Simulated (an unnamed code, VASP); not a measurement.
**Ru in VASP and in the unnamed code**

Contents of INCAR:

```
SYSTEM = Ru
PREC = Accurate
ENCUT = 500
EDIFF = 1E-6
ISMEAR = -1
SIGMA = 0.1
LREAL = .FALSE.
LASPH = .TRUE.
NELM = 120
ALGO = Normal
ISIF = 2
LWAVE = .FALSE.
LCHARG = .FALSE.
GGA = PE
NBANDS = 21
GGA_COMPAT = .FALSE.
```

File KPOINTS:

```
Automatic mesh
0
G
  19 19 13
  0 0 0
```

File POSCAR:

```
Ru
1.0
   -2.9959091271      2.5892318550      1.3145994336
    2.5892318550     -2.9959091271      1.3145994336
    2.2507108805      2.2507108805     -2.0594296021
Ru
2
Direct
    0.9807913948      0.0192086052      0.0000000000
    0.7692086052      0.2307913948      0.5000000000
```

Input for the unnamed code:

```yaml
crystal:
  lattice:
    - [-2.9959091271, 2.589231855, 1.3145994336]
    - [2.589231855, -2.9959091271, 1.3145994336]
    - [2.2507108805, 2.2507108805, -2.0594296021]
  atoms:
    - { symbol: Ru, position: [0.9807913948, 0.0192086052, 0.0] }
    - { symbol: Ru, position: [0.7692086052, 0.2307913948, 0.5] }
hamiltonian:
  xc: pbe
  pseudopotentials:
    kind: paw
    paw:
      Ru: "pseudopotentials/Ru.paw"
basis:
  ecutwfc: 420
  fft_grid_basis: typed
kpoints:
  mp_grid: { grid: [19, 19, 13], shift: [0, 0, 0] }
magnetization:
  spin_polarized: false
scf:
  occupations: { method: fermi_dirac, width: 0.1 }
  lower_state_search: "off"
output:
  stress: true
  write_density: true
  write_potential: true
  elf: true
  volumetric_format: npy
```

Alike in both runs: task single point; functional PBE; k mesh 19 × 19 × 13; occupations fermi-dirac, width 0.1 eV; no spin polarisation.

```csv
,VASP,unnamed code
version,VASP 6.6.1,unnamed code
potentials or method,"VASP PAW PBE potentials, release 64 (Ru_pv)","plane waves (420 eV) with PAW, scalar-relativistic"
plane-wave cutoff (eV),500,420
valence electrons in the cell,28,32
```

The unnamed code gave:

```
pressure (GPa)                                                : 12.3
traceless stress, the component that is largest in VASP (GPa) : -1.42
```

Question: Estimate VASP's values.

Answer: Pressure (GPa): 12.4; traceless stress, the component that is largest in VASP (GPa): -1.42.

With one functional, cell and mesh, what is left measures potentials, basis and numerics. VASP's potentials hold 28 valence electrons a cell and the unnamed code's 32, so a difference there can come from the potentials and not from the codes.

Run times:

|  | VASP | unnamed code |
| --- | --- | --- |
| wall time | not given | 76 s |
| run on | 1 core | 1 thread |
| processor | Intel Xeon 6975P-C (Granite Rapids) | Intel Xeon Platinum 8259CL (Skylake/Cascade Lake) |
| launch command | `mpirun -np 1 vasp_std > vasp.out` | `dft run input.yaml --threads 1 --pin off --max-ram 3584MiB --backend cpu --events-out ev --progress --plain --runs-dir out` |

Each time is that of a single run on a shared host, so it is rough. A time includes anything else that the run computed. The unnamed code was a development build. These times show the scale of the cost.
